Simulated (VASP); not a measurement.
Wanted: the native input for a VASP 6.6.1 run.

* Task: single point
* Functional: PBE
* Potentials or basis: VASP PAW PBE potentials, release 64 (Ge_d, Mo_sv, Pt)
* Cutoff: 500 eV
* k mesh: 3 × 3 × 4
* Occupations: gaussian, width 0.2 eV
* Spin: no spin polarisation
* Dipole correction: no
* Further INCAR settings: ALGO = Normal; EDIFF = 1e-06; NBANDS = 41

The structure of GeMo3Pt lies in POSCAR:

```
GeMo3Pt
1.0
    4.6375257290      0.0000000000      0.0000000000
    0.0000000000      4.6375257290      0.0000000000
    0.0000000000      0.0000000000      4.7177786390
Ge Mo Pt
1 3 1
Direct
    0.0000000000      0.0000000000      0.5000000000
    0.0000000000      0.0000000000      0.0000000000
    0.0000000000      0.5000000000      0.9999999407
    0.5000000000      0.0000000000      0.0000000593
    0.5000000000      0.5000000000      0.5000000000
```

The cell was generated, and may not be a known phase.

These files were run (other wordings do the same):

INCAR

```
PREC = Accurate ; ENCUT = 500
EDIFF = 1E-6 ; ISMEAR = 0
SIGMA = 0.2 ; LREAL = False
LASPH = True ; NELM = 120
ALGO = Normal ; ISIF = 2
LWAVE = False ; LCHARG = False
GGA = PE ; NBANDS = 41
GGA_COMPAT = False
```

KPOINTS

```
Automatic mesh
0
Gamma
  3 3 4
```

Potentials or basis: VASP PAW PBE potentials, release 64 (Ge_d, Mo_sv, Pt).

The run is started by

```console
$ cat potpaw_PBE.64/Ge_d/POTCAR potpaw_PBE.64/Mo_sv/POTCAR potpaw_PBE.64/Pt/POTCAR > POTCAR
$ mpirun -np 1 vasp_std > vasp.out
```

It gave:

```json
{
 "Pressure": "0.5 GPa",
 "Band gap on the k mesh": "zero (bands 33 and 34 overlap by 0.46 eV)"
}
```

Caveat: the k points lie up to 0.45 Å⁻¹ apart; spin-orbit coupling is left out, which moves the levels of the heavy elements.

It took 43 s on 1 thread of Intel Xeon 8481C (shared host), peak memory 0.22 GiB.
